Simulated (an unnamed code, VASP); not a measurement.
# GaH3 in VASP and in the unnamed code

```
Ga H
1.0
     4.67632    0.00000    0.00000
    -2.33816    4.04981    0.00000
     0.00000    0.00000    4.85808
Ga H
2 6
Direct
  0.00000 0.00000 0.00000
  0.00000 0.00000 0.50000
  0.29113 0.29113 0.25000
  0.00000 0.29113 0.75000
  0.70887 0.00000 0.25000
  0.70887 0.70887 0.75000
  0.00000 0.70887 0.25000
  0.29113 0.00000 0.75000
```

Alike in both runs: functional PBE; k mesh 6 × 6 × 4; occupations gaussian, width 0.1 eV; no spin polarisation.

The unnamed code relaxed the structure, and its values are those at the end. VASP's run is a single point on that final structure, the one shown.

|  | VASP | unnamed code |
| --- | --- | --- |
| version | VASP 6.6.1 | unnamed code |
| potentials or method | VASP PAW PBE potentials, release 64 (Ga_d, H) | scalar-relativistic, plane waves, PAW |
| plane-wave cutoff (eV) | 520 | 420 |
| valence electrons in the cell | 32 | 32 |

|  | VASP | unnamed code | unnamed code less VASP |
| --- | --- | --- | --- |
| gap on the k mesh at the Fermi level (eV) | none | none | - |
| pressure (GPa) | 0.1 | 0.2 | +0.05 |
| rms of the force components (eV/Å) | 0.004 | 0.001 | -0.0032 |

A gap of «none» marks a metal or a gap that the smearing closes. With one functional, cell and mesh, what is left measures potentials, basis and numerics.

Time and hardware:

- unnamed code: 29 s of wall time on 1 thread of an Intel Xeon Platinum 8488C (Sapphire Rapids), started by `dft run input.yaml --threads 1 --pin off --max-ram 2560MiB --backend cpu --events-out ev --progress --plain --runs-dir out`.

Each run was timed once on a host shared with other jobs, which can slow it. The unnamed code's time covers its whole relaxation, of 10 steps. The unnamed code was a development build. These times show the scale of the cost.
